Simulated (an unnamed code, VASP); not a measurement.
Two plane-wave programs on GaN

File INCAR:

```
SYSTEM = GaN
  ALGO = Normal
  EDIFF = 1E-7
  ENCUT = 520
  GGA = PE
  ISIF = 2
  ISMEAR = 0
  LASPH = .TRUE.
  LCHARG = .FALSE.
  LREAL = .FALSE.
  LWAVE = .FALSE.
  NBANDS = 26
  NELM = 60
  PREC = Accurate
  SIGMA = 0.02
```

File KPOINTS:

```
k-points
0
G
  12 12 6
  0 0 0
```

File POSCAR:

```
GaN
1.0
    2.9917806367      0.0000000000      0.0000000000
   -1.4958903184      2.5909580339      0.0000000000
    0.0000000000      0.0000000000      4.8842274051
Ga N
2 2
Direct
    0.6666666667      0.3333333333      0.4996992641
    0.3333333333      0.6666666667      0.9996992641
    0.6666666667      0.3333333333      0.8753007359
    0.3333333333      0.6666666667      0.3753007359
```

Input for the unnamed code:

```yaml
crystal:
  lattice:
    - [2.9917806367, 0.0, 0.0]
    - [-1.4958903184, 2.5909580339, 0.0]
    - [0.0, 0.0, 4.8842274051]
  atoms:
    - { symbol: Ga, position: [0.6666666667, 0.3333333333, 0.4996992641] }
    - { symbol: Ga, position: [0.3333333333, 0.6666666667, 0.9996992641] }
    - { symbol: "N", position: [0.6666666667, 0.3333333333, 0.8753007359] }
    - { symbol: "N", position: [0.3333333333, 0.6666666667, 0.3753007359] }
basis:
  ecutwfc: 420
kpoints:
  mp_grid: { grid: [12, 12, 6] }
  band_path: { path: [VBM, CBM], npoints: 2 }
hamiltonian:
  xc: pbe
scf:
  occupations: { method: gaussian, width: 0.02 }
output:
  forces: true
  stress: true
  eigenvalues: true
checkpoint:
  read: start.run
  write: ck
  compress: false
  write_wavefunctions: false
  write_every: 100000
```

Alike in both runs: task single point; functional PBE; k mesh 12 × 12 × 6; occupations gaussian, width 0.02 eV; no spin polarisation.

|  | VASP | unnamed code |
| --- | --- | --- |
| version | VASP 6.6.1 | unnamed code |
| potentials or method | VASP PAW PBE potentials, release 64 (Ga_d, N) | scalar-relativistic, plane waves, PAW |
| plane-wave cutoff (eV) | 520 | 420 |
| valence electrons in the cell | 36 | 36 |

|  | VASP | unnamed code | unnamed code less VASP |
| --- | --- | --- | --- |
| gap on the k mesh at the Fermi level (eV) | 3.15 | 3.13 | -0.022 |
| least direct gap on the mesh (eV) | 3.15 | 3.13 | -0.022 |

With one functional, cell and mesh, what is left measures potentials, basis and numerics.

Cost of the runs:

- unnamed code: 7.2 s of wall time on 1 thread of an Arm Neoverse V2, started by `dft run input.yaml --threads 1 --pin off --max-ram 2560MiB --backend cpu --events-out ev --progress --plain --runs-dir out`.

Each time is that of a single run on a host shared with other jobs, which can slow it. A run may also have computed things that aren't shown. The unnamed code was a development build.
